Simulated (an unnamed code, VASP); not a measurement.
**Two plane-wave programs on BiB2Sb**

```
Sb B Bi
1.0
     3.79320    0.00000    0.00000
     0.00000    3.79320    0.00000
     0.00000    0.00000    5.36456
Sb B Bi
1 2 1
Cartesian
  0.0000 0.0000 0.0000
  0.0000 1.8966 4.0868
  1.8966 0.0000 1.2777
  1.8966 1.8966 2.6823
```

Alike in both runs: task single point; functional r2SCAN; k mesh 6 × 6 × 4; no spin polarisation.

|  | VASP | unnamed code |
| --- | --- | --- |
| version | VASP 6.6.1 | unnamed code |
| potentials or method | VASP PAW PBE potentials, release 64 (Sb, B, Bi_d) | plane waves, PAW |
| plane-wave cutoff (eV) | 520 | 500 |
| occupations | gaussian, width 0.01 eV | fixed |
| valence electrons in the cell | 26 | 36 |

The unnamed code gave:

```
gap on the k mesh at the Fermi level (eV) : 0.75
pressure (GPa)                            : 0.0
rms of the force components (eV/Å)        : 0.000
```

Question: Estimate VASP's values.

Answer: gap on the k mesh at the Fermi level (eV): 0.75; pressure (GPa): 0.2; rms of the force components (eV/Å): 0.020.

VASP's potentials were made for PBE, not for r2SCAN. VASP's potentials hold 26 valence electrons a cell and the unnamed code's 36, so a difference there can come from the potentials and not from the codes.

Neither program's run includes spin-orbit coupling.

Run times:

- unnamed code: 7.2 s of wall time on 2 threads of an Arm Neoverse V1, started by `dft run input.yaml --threads 2 --pin off --max-ram 2764MiB --backend cpu --events-out ev --progress --plain --runs-dir out`.

Each run was timed once on a shared host, so it is rough. A run may also have computed things that aren't shown. The unnamed code was a development build.
